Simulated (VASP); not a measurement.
Wanted: the native input for a VASP 6.6.1 run.

```
Task                    : single point
Functional              : PBEsol
Potentials or basis     : VASP PAW PBE potentials, release 64 (Na_pv, Cm, O)
Cutoff                  : 520 eV
k mesh                  : 8 × 8 × 8
Occupations             : gaussian, width 0.05 eV
Spin                    : collinear spin
Starting moments        : [0.0, 6.91, 0.0, 0.0] μB
Dipole correction       : no
k mesh for the DOS      : 12 × 12 × 12
Occupations for the DOS : tetrahedron
Further INCAR settings  : ALGO = Normal; EDIFF = 1e-07
```

The system is NaCmO2.

```xyz
4
Lattice="1.7488 1.0097 5.5620 -1.7488 1.0097 5.5620 0.0000 -2.0194 5.5620" Properties=species:S:1:pos:R:3 pbc="T T T"
Na    0.0000    0.0000    8.3430
Cm    0.0000    0.0000    0.0000
O     0.0000    0.0000    4.3494
O     0.0000    0.0000   12.3367
```

These files were run (other wordings do the same):

POSCAR

```
NaCmO2
1.0
    1.7488209924      1.0096822708      5.5620171998
   -1.7488209924      1.0096822708      5.5620171998
    0.0000000000     -2.0193645415      5.5620171998
Na Cm O
1 1 2
Direct
    0.5000000000      0.5000000000      0.5000000000
    0.0000000000      0.0000000000      0.0000000000
    0.2606586600      0.2606586600      0.2606586600
    0.7393413400      0.7393413400      0.7393413400
```

INCAR.step1

```
PREC     = Accurate       # precision mode
ENCUT    = 520            # plane-wave cutoff, eV
EDIFF    = 1E-7           # SCF threshold, eV
ISMEAR   = 0              # smearing method
SIGMA    = 0.05           # smearing width, eV
LREAL    = False          # projectors in reciprocal space
LASPH    = True           # aspherical terms in the spheres
NELM     = 150            # most SCF steps
ALGO     = Normal         # electronic algorithm
ISIF     = 2              # what is computed and relaxed
LWAVE    = False          # write WAVECAR
LCHARG   = True           # write CHGCAR
ISPIN    = 2              # spin polarisation
MAGMOM   = 0 6.91 0 0     # initial moments
LMAXMIX  = 6              # l up to which the mixer works
GGA      = PS             # functional
NBANDS   = 30             # bands
```

KPOINTS.step1

```
Automatic mesh
0
Gamma
  8 8 8
```

INCAR.step2

```
PREC     = Accurate       # precision mode
ENCUT    = 520            # plane-wave cutoff, eV
EDIFF    = 1E-7           # SCF threshold, eV
ISMEAR   = -5             # smearing method
SIGMA    = 0.05           # smearing width, eV
LREAL    = False          # projectors in reciprocal space
LASPH    = True           # aspherical terms in the spheres
NELM     = 150            # most SCF steps
ALGO     = Normal         # electronic algorithm
ISIF     = 2              # what is computed and relaxed
LWAVE    = False          # write WAVECAR
LCHARG   = False          # write CHGCAR
ISPIN    = 2              # spin polarisation
MAGMOM   = 0 6.91 0 0     # initial moments
LORBIT   = 11             # projections on sites
LMAXMIX  = 6              # l up to which the mixer works
GGA      = PS             # functional
NEDOS    = 1001           # points of the DOS
ICHARG   = 11             # starting density
```

KPOINTS.step2

```
Automatic mesh
0
Gamma
  12 12 12
```

Potentials or basis: VASP PAW PBE potentials, release 64 (Na_pv, Cm, O).

Run with:

```console
$ cat potpaw_PBE.64/Na_pv/POTCAR potpaw_PBE.64/Cm/POTCAR potpaw_PBE.64/O/POTCAR > POTCAR
$ cp INCAR.step1 INCAR
$ cp KPOINTS.step1 KPOINTS
$ mpirun -np 1 vasp_std > vasp.out
$ cp INCAR.step2 INCAR
$ cp KPOINTS.step2 KPOINTS
$ mpirun -np 1 vasp_std > vasp.out
```

Results of the run:

```
Net moment                                            : 7.00 μB per cell
Site moments                                          : Na +0.00; Cm +6.69; O +0.01 μB
Valence electrons inside the program's atomic spheres : Na 6.04; Cm 16.39; O 4.97
```

Caveat: the magnetic or orbital state may not be the lowest.

Wall time 12 min on 1 thread of Intel(R) Xeon(R) 6975P-C (Granite Rapids), with other jobs on the host, peak memory 0.78 GiB.
